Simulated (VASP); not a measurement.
# PtS2 in VASP: notebook

The runs below take PtS2 through single point, with PBE+D3(BJ).

Everything below comes from runs of VASP 6.6.1. Logs are shortened: lines on timing, memory, paths and dates and some standing lists are left out, and cuts for length are marked.

## 1. The cell of the first run

The cell holds a slab with vacuum, 6 atoms: a = 3.428 Å, b = 3.428 Å, c = 23.169 Å, α = 90.00°, β = 90.00°, γ = 120.00°.

## 2. Single point, PBE+D3(BJ)

Contents of INCAR:

```
PREC = Accurate ; ENCUT = 400
EDIFF = 1E-6 ; ISMEAR = 0
SIGMA = 0.1 ; LREAL = F
LASPH = T ; NELM = 120
ALGO = Normal ; ISIF = 2
LWAVE = F ; LCHARG = F
LDIPOL = T ; IDIPOL = 3
DIPOL = 0.5 0.5 0.406 ; GGA = PE
IVDW = 12 ; NBANDS = 31
GGA_COMPAT = F ; NELMDL = -8
```

Contents of KPOINTS:

```
regular mesh
0
Gamma
  12 12 1
```

Contents of POSCAR:

```
PtS2
1.0
    3.4284635896      0.0000000000      0.0000000000
   -1.7142317948      2.9691365645      0.0000000000
    0.0000000000      0.0000000000     23.1690059799
Pt S
2 4
Direct
    0.0000000000      0.0000000000      0.2553951387
    0.6666666667      1.3333333333      0.5564224247
    0.3333333333      0.6666666667      0.3165652854
    0.3333333333      0.6666666667      0.1942249920
    0.3333333333      0.6666666667      0.6175925714
    0.3333333333      0.6666666667      0.4952522780
```

Potentials or basis: VASP PAW PBE potentials, release 64 (Pt, S).

Launch:

```
cat potpaw_PBE.64/Pt/POTCAR potpaw_PBE.64/S/POTCAR > POTCAR
mpirun -np 1 vasp_std > vasp.out
```

OUTCAR:

```text
PREC = Accurate
   ENCUT = 400
   EDIFF = 1E-6
   ISMEAR = 0
   LREAL = F
   LASPH = T
   NELM = 120
   ISIF = 2
   GGA = PE
   IVDW = 12
   NELMDL = -8
 IVDW          = 12

 ion  position               nearest neighbor table
   1  0.000  0.000  0.255-   3 2.43   4 2.43   3 2.43   4 2.43   3 2.43   4 2.43
   2  0.667  0.333  0.556-   5 2.43   6 2.43   5 2.43   6 2.43   5 2.43   6 2.43
   3  0.333  0.667  0.317-   1 2.43   1 2.43   1 2.43
   4  0.333  0.667  0.194-   1 2.43   1 2.43   1 2.43
   5  0.333  0.667  0.618-   2 2.43   2 2.43   2 2.43
   6  0.333  0.667  0.495-   2 2.43   2 2.43   2 2.43

  LATTYP: Found a hexagonal cell.
 ALAT       =     3.4284635896
 C/A-ratio  =     6.7578392987

  Lattice vectors:

 A1 = (   3.4284635896,   0.0000000000,   0.0000000000)
 A2 = (  -1.7142317948,   2.9691365645,   0.0000000000)
 A3 = (   0.0000000000,   0.0000000000,  23.1690059799)

Analysis of symmetry for initial positions (statically):
=====================================================================
 Subroutine PRICEL returns:
 Original cell was already a primitive cell.

 Routine SETGRP: Setting up the symmetry group for a
 hexagonal supercell.

 Subroutine GETGRP returns: Found 12 space group operations
 (whereof  6 operations were pure point group operations)
 out of a pool of 24 trial point group operations.

The static configuration has the point symmetry C_3v.
 The point group associated with its full space group is D_3d.

Analysis of symmetry for dynamics (positions and initial velocities):
=====================================================================
 Subroutine PRICEL returns:
 Original cell was already a primitive cell.

 Routine SETGRP: Setting up the symmetry group for a
 hexagonal supercell.

 Subroutine GETGRP returns: Found 12 space group operations
 (whereof  6 operations were pure point group operations)
 out of a pool of 24 trial point group operations.

The dynamic configuration has the point symmetry C_3v.
 The point group associated with its full space group is D_3d.

 Subroutine INISYM returns: Found 12 space group operations
 (whereof  6 operations are pure point group operations),
 and found     1 'primitive' translations

----------------------------------------------------------------------------------------

                                     Primitive cell

  volume of cell :     235.8507

  direct lattice vectors                    reciprocal lattice vectors
     3.428463590  0.000000000  0.000000000     0.291675841  0.168399125  0.000000000
    -1.714231795  2.969136564  0.000000000     0.000000000  0.336798250  0.000000000
     0.000000000  0.000000000 23.169005980     0.000000000  0.000000000  0.043161109

  length of vectors
     3.428463590  3.428463590 23.169005980     0.336798250  0.336798250  0.043161109

  position of ions in fractional coordinates (direct lattice)
     0.000000000  0.000000000  0.255395139
     0.666666667  0.333333333  0.556422425
     0.333333333  0.666666667  0.316565285
     0.333333333  0.666666667  0.194224992
     0.333333333  0.666666667  0.617592571
     0.333333333  0.666666667  0.495252278

  ion indices of the primitive-cell ions
   primitive index   ion index
                 1           1
                 2           2
                 3           3
                 4           4
                 5           5
                 6           6

----------------------------------------------------------------------------------------

 KPOINTS: regular mesh

Automatic generation of k-mesh.
 Grid dimensions read from file:
 generate k-points for:   12   12    1

 Generating k-lattice:

  Cartesian coordinates                     Fractional coordinates (reciprocal lattice)
     0.024306320  0.014033260  0.000000000     0.083333333  0.000000000  0.000000000
     0.000000000  0.028066521  0.000000000     0.000000000  0.083333333  0.000000000
     0.000000000  0.000000000  0.043161109     0.000000000  0.000000000  1.000000000

  Length of vectors
     0.028066521  0.028066521  0.043161109

  Shift w.r.t. Gamma in fractional coordinates (k-lattice)
     0.000000000  0.000000000  0.000000000

 Subroutine IBZKPT returns following result:
 ===========================================

 Found     19 irreducible k-points:

 Following reciprocal coordinates:
            Coordinates               Weight
  0.000000  0.000000  0.000000      1.000000
  0.083333  0.000000  0.000000      6.000000
  0.166667  0.000000  0.000000      6.000000
  0.250000  0.000000  0.000000      6.000000
  0.333333  0.000000  0.000000      6.000000
  0.416667  0.000000  0.000000      6.000000
[... 11 lines left out ...]
  0.333333  0.250000  0.000000     12.000000
  0.333333  0.333333  0.000000      2.000000
   k-points           NKPTS =     19   k-points in BZ     NKDIM =     19   number of bands    NBANDS=     31
   number of dos      NEDOS =    301   number of ions     NIONS =      6
   total plane-waves  NPLWV =  92160
   dimension x,y,z NGX =    24 NGY =   24 NGZ =  160
   dimension x,y,z NGXF=    48 NGYF=   48 NGZF=  320
   ions per type =               2   4
   NGX,Y,Z   is equivalent  to a cutoff of  11.64, 11.64, 11.48 a.u.
   NGXF,Y,Z  is equivalent  to a cutoff of  23.28, 23.28, 22.96 a.u.
 SYSTEM =  unknown system
   PREC   = accura    normal or accurate (medium, high low for compatibility)
   ISTART =      0    job   : 0-new  1-cont  2-samecut
   ICHARG =      2    charge: 1-file 2-atom 10-const
   ISPIN  =      1    spin polarized calculation?
   LNONCOLLINEAR =      F non collinear calculations
   LSORBIT =      F    spin-orbit coupling
   LASPH  =      T    aspherical Exc in radial PAW
   ENCUT  =  400.0 eV  29.40 Ry    5.42 a.u.   5.59  5.59 37.78*2*pi/ulx,y,z
   NELM   =    120;   NELMIN=  2; NELMDL= -8     # of ELM steps
   EDIFF  = 0.1E-05   stopping-criterion for ELM
   LREAL  =      F    real-space projection
   EDIFFG = 0.1E-04   stopping-criterion for IOM
   NSW    =      0    number of steps for IOM
   IBRION =     -1    ionic relax: 0-MD 1-quasi-New 2-CG
   NFREE  =      0    steps in history (QN), initial steepest desc. (CG)
   ISIF   =      2    stress and relaxation
   ISYM   =      2    0-nonsym 1-usesym 2-fastsym
   POTIM  = 0.5000    time-step for ionic-motion
   TEBEG  =    0.0;   TEEND  =   0.0 temperature during run
   PSTRESS=    0.0 pullay stress
   NELECT =      44.0000    total number of electrons
   NUPDOWN=      -1.0000    fix difference up-down
   EMIN   =  10.00;   EMAX   =-10.00  energy-range for DOS
   EFERMI =   0.00;   METHOD = LEGACY
   ISMEAR =     0;   SIGMA  =   0.10  broadening in eV -4-tet -1-fermi 0-gaus
   EFERMI_NEDOS =   21; number of points for ismear=-14 and -15
   IALGO  =     38    algorithm
   IMIX   =      4    mixing-type and parameters
     AMIX     =   0.40;   BMIX     =  1.00
     AMIX_MAG =   1.60;   BMIX_MAG =  1.00
  volume/ion in A,a.u.               =      39.31       265.27
  Fermi-wavevector in a.u.,A,eV,Ry     =   0.935434  1.767715 11.905609  0.875038
  Thomas-Fermi vector in A             =   2.062341
   LORBIT       =      0    0 simple, 1 ext, 2 COOP (PROOUT), +10 PAW based schemes
   GGA     = PE    functional components
   LHFCALC =     F    Hartree Fock is set to
   AEXX    =    0.0000 exact exchange contribution
   IVDW    =    12    specifies the selected vdW correction
   LEPSILON=     F    determine dielectric tensor
   LRPA    =     F    only Hartree local field effects (RPA)
 non-spin polarized calculation
 Gauss-broadening in eV      SIGMA  =   0.10
  energy-cutoff  :      400.00
  volume of cell :      235.85
 maximum number of plane-waves:      4347
 NGX is ok and might be reduce to    24
   NGX = 11   NGY = 11   NGZ = 75

 dipolmoment           0.000000      0.000000     -0.000161 electrons x Angstroem

 number of electron      44.0000005 magnetization

 dipolmoment           0.000000      0.000000      0.000013 electrons x Angstroem

 Free energy of the ion-electron system (eV)
  ---------------------------------------------------
  ext. energy  EPLUGINS =         0.00000000
  ---------------------------------------------------
  free energy    TOTEN  =       -27.32718967 eV

  energy without entropy =      -27.30801737  energy(sigma->0) =      -27.31760352

 E-fermi :   0.4991     XC(G=0):  -5.7344

 val. band max:        0.4696744601   @ k =   0.1667   0.1667   0.0000
 cond. band min:       0.5105760222   @ k =   0.1667   0.0000   0.0000
 fundamental gap:      0.0409015621
 Fermi energy:         0.4991265871

 k-point     1 :       0.0000    0.0000    0.0000
  band No.  band energies     occupation
      1     -14.7445      2.00000
      2     -14.7336      2.00000
      3     -12.8606      2.00000
      4     -12.8344      2.00000
      5      -6.3335      2.00000
      6      -6.2376      2.00000
[... 23 lines left out ...]
     30       5.4158      0.00000
     31       6.5252      0.00000

 k-point     2 :       0.0833    0.0000    0.0000
  band No.  band energies     occupation
      1     -14.6681      2.00000
      2     -14.6572      2.00000
      3     -12.8320      2.00000
      4     -12.8064      2.00000
      5      -6.2520      2.00000
      6      -6.1571      2.00000
[... 23 lines left out ...]
     30       5.5329      0.00000
     31       6.6372      0.00000

 k-point     3 :       0.1667    0.0000    0.0000
  band No.  band energies     occupation
      1     -14.4510      2.00000
      2     -14.4401      2.00000
      3     -12.7517      2.00000
      4     -12.7279      2.00000
      5      -6.0533      2.00000
      6      -5.9670      2.00000
[... 533 lines left out ...]
     30       6.5347      0.00000
     31       8.4203      0.00000

 k-point    19 :       0.3333    0.3333    0.0000
  band No.  band energies     occupation
      1     -13.1962      2.00000
      2     -13.1867      2.00000
      3     -12.2958      2.00000
      4     -12.2813      2.00000
      5      -6.1961      2.00000
      6      -6.1960      2.00000
[... 23 lines left out ...]
     30       5.8654      0.00000
     31       8.8898      0.00000

------------------------ aborting loop because EDIFF is reached ----------------------------------------

 vacuum level on the upper side and lower side of the slab       (xc-potential included)        -0.003        -0.003

 Edisp (eV)   -1.84069

 E8    (eV) :    -0.7645

  FORCE on cell =-STRESS in cart. coord.  units (eV):
  Direction    XX          YY          ZZ          XY          YZ          ZX
  --------------------------------------------------------------------------------------
  -------------------------------------------------------------------------------------
  Total      -0.30270    -0.30270    -0.93583    -0.00000     0.00000     0.00000
  in kB      -2.05630    -2.05630    -6.35730    -0.00000     0.00000     0.00000
  external pressure =       -3.49 kB  Pullay stress =        0.00 kB

 VOLUME and BASIS-vectors are now :
 -----------------------------------------------------------------------------
  energy-cutoff  :      400.00
  volume of cell :      235.85
      direct lattice vectors                 reciprocal lattice vectors
     3.428463590  0.000000000  0.000000000     0.291675841  0.168399125  0.000000000
    -1.714231795  2.969136564  0.000000000     0.000000000  0.336798250  0.000000000
     0.000000000  0.000000000 23.169005980     0.000000000  0.000000000  0.043161109

 POSITION                                       TOTAL-FORCE (eV/Angst)
 -----------------------------------------------------------------------------------
      0.00000      0.00000      5.91725         0.000000     -0.000000      0.105524
      1.71423      0.98971     12.89175        -0.000000      0.000000     -0.105524
     -0.00000      1.97942      7.33450        -0.000000      0.000000     -0.014375
     -0.00000      1.97942      4.50000         0.000000     -0.000000      0.019605
     -0.00000      1.97942     14.30901        -0.000000      0.000000     -0.019605
     -0.00000      1.97942     11.47450        -0.000000      0.000000      0.014375
 -----------------------------------------------------------------------------------
    total drift:                                0.000000     -0.000000      0.000446

  FREE ENERGIE OF THE ION-ELECTRON SYSTEM (eV)
  ---------------------------------------------------
  free  energy   TOTEN  =       -29.1678832953 eV

  energy  without entropy=      -29.1487109988  energy(sigma->0) =      -29.15829715

 vacuum level on the upper side and lower side of the slab         5.682         5.682
```

Run time: 2.6 min. Hardware: 1 thread of Intel Xeon 8481C, shared host; peak memory 0.33 GiB.

What came out:

```yaml
Free_energy: -29.1679 eV
Largest_force: 0.106 eV/Å
Band_gap_on_the_k_mesh: zero (bands 22 and 23 overlap by 0.65 eV)
Dispersion_energy_per_atom: -0.307 eV
```

Forces in eV/Å, atoms in the order of the input:
```
Pt   0.000  0.000  0.106
Pt   0.000  0.000 -0.106
S    0.000  0.000 -0.014
S    0.000  0.000  0.020
S    0.000  0.000 -0.020
S    0.000  0.000  0.014
```

Caveat: spin-orbit coupling is left out, which moves the levels of the heavy elements.

## 3. Single point, PBE+D3(BJ) (layers slid over each other)

Contents of INCAR:

```
SYSTEM = PtS2
PREC = Accurate
ENCUT = 400
EDIFF = 1E-6
ISMEAR = 0
SIGMA = 0.1
LREAL = .FALSE.
LASPH = .TRUE.
NELM = 120
ALGO = Normal
ISIF = 2
LWAVE = .FALSE.
LCHARG = .FALSE.
LDIPOL = .TRUE.
IDIPOL = 3
DIPOL = 0.5 0.5 0.380
GGA = PE
IVDW = 12
NBANDS = 31
GGA_COMPAT = .FALSE.
NELMDL = -8
```

Contents of KPOINTS:

```
Automatic mesh
0
G
  12 12 1
  0 0 0
```

Contents of POSCAR:

```
PtS2
1.0
    3.4284635896      0.0000000000      0.0000000000
   -1.7142317948      2.9691365645      0.0000000000
    0.0000000000      0.0000000000     23.1690059799
Pt S
2 4
Direct
    0.0000000000      0.0000000000      0.2553951387
    1.3333333333      0.6666666667      0.5046290935
    0.3333333333      0.6666666667      0.3165652854
    0.3333333333      0.6666666667      0.1942249920
    1.0000000000      0.0000000000      0.5657992402
    1.0000000000      0.0000000000      0.4434589468
```

Potentials or basis: VASP PAW PBE potentials, release 64 (Pt, S).

Launch:

```
cat potpaw_PBE.64/Pt/POTCAR potpaw_PBE.64/S/POTCAR > POTCAR
mpirun -np 1 vasp_std > vasp.out
```

Run time: 2.3 min. Hardware: 1 thread of Intel Xeon 8481C, shared host; peak memory 0.33 GiB.

Results (log left out):

```
Free energy                : -29.4104 eV
Largest force              : 0.534 eV/Å
Band gap on the k mesh     : zero (bands 22 and 23 overlap by 0.72 eV)
Dispersion energy per atom : -0.336 eV
```

Forces on the atoms (eV/Å):
```
Pt   0.000  0.000  0.534
Pt   0.000  0.000 -0.534
S    0.000  0.000 -0.087
S    0.000  0.000 -0.188
S    0.000  0.000  0.188
S    0.000  0.000  0.087
```

Levels at points of the mesh, in eV from the Fermi level:
```csv
k point,band 20,band 21,band 22,band 23,band 24,band 25
"(0.00, 0.00, 0.00)",0.24,0.32,0.32,0.64,0.64,0.73
"(0.50, 0.00, 0.00)",-1.97,-1.66,-1.57,0.76,1.22,1.33
```

Caveat: the cell differs from its parent crystal (layers slid over each other); spin-orbit coupling is left out, which moves the levels of the heavy elements.

## 4. Single point, PBE+D3(BJ)

Contents of INCAR:

```
SYSTEM = PtS2
PREC     = Accurate       ! precision mode
ENCUT    = 400            ! plane-wave cutoff, eV
EDIFF    = 1E-6           ! SCF threshold, eV
ISMEAR   = 0              ! smearing method
SIGMA    = 0.1            ! smearing width, eV
LREAL    = .False.        ! projectors in reciprocal space
LASPH    = .True.         ! aspherical terms in the spheres
NELM     = 120            ! most SCF steps
ALGO     = Normal         ! electronic algorithm
ISIF     = 2              ! what is computed and relaxed
LWAVE    = .False.        ! write WAVECAR
LCHARG   = .False.        ! write CHGCAR
LDIPOL   = .True.       
IDIPOL   = 3            
DIPOL    = 0.5 0.5 0.397
GGA      = PE             ! functional
IVDW     = 12             ! dispersion correction
NBANDS   = 31             ! bands
GGA_COMPAT= .False.      
NELMDL   = -8
```

Contents of KPOINTS:

```
regular mesh
0
Gamma
  12 12 1
  0 0 0
```

Contents of POSCAR:

```
PtS2
1.0
    3.4284635896      0.0000000000      0.0000000000
   -1.7142317948      2.9691365645      0.0000000000
    0.0000000000      0.0000000000     23.1690059799
Pt S
2 4
Direct
    0.0000000000      0.0000000000      0.2553951387
    0.6666666667      1.3333333333      0.5391579810
    0.3333333333      0.6666666667      0.3165652854
    0.3333333333      0.6666666667      0.1942249920
    0.3333333333      0.6666666667      0.6003281277
    0.3333333333      0.6666666667      0.4779878342
```

Launch:

```
cat potpaw_PBE.64/Pt/POTCAR potpaw_PBE.64/S/POTCAR > POTCAR
mpirun -np 1 vasp_std > vasp.out
```

Run time: 1.7 min. Hardware: 1 thread of Intel Xeon 8481C, shared host; peak memory 0.33 GiB.

It converged, with:

```
Free energy                : -29.2199 eV
Largest force              : 0.217 eV/Å
Band gap on the k mesh     : zero (bands 22 and 23 overlap by 0.66 eV)
Dispersion energy per atom : -0.314 eV
```

Forces on the atoms (eV/Å):
```
Pt   0.000  0.000  0.217
Pt   0.000  0.000 -0.217
S    0.000  0.000 -0.030
S    0.000  0.000 -0.037
S    0.000  0.000  0.037
S    0.000  0.000  0.030
```

Levels at points of the mesh, in eV from the Fermi level:
```tsv
k point	band 19	band 20	band 21	band 22	band 23	band 24	band 25	band 26
(0.00, 0.00, 0.00)	0.31	0.31	0.34	0.34	0.69	0.69	0.72	0.72
(0.50, 0.00, 0.00)	-1.97	-1.93	-1.59	-1.58	0.95	1.20	1.34	1.40
```

Caveat: spin-orbit coupling is left out, which moves the levels of the heavy elements.

## 5. The runs side by side

```csv
cell,gap on the mesh (eV),largest force (eV/Å)
"as given, atomic positions A",none,0.11
"as given, atomic positions B",none,0.53
"as given, atomic positions C",none,0.22
```

Alike in all rows: task single point; level PBE+D3(BJ); potentials or basis VASP PAW PBE potentials, release 64 (Pt, S); no spin polarisation; k mesh 12 × 12 × 1; cutoff (eV) 400; smearing gaussian 0.1 eV.

Caveats: spin-orbit coupling is left out, which moves the levels of the heavy elements.

Total energies depend on the potentials used, so only differences within one code and one set of settings carry meaning.

The gap in the log of VASP goes by the Fermi energy; the results here count the filled bands.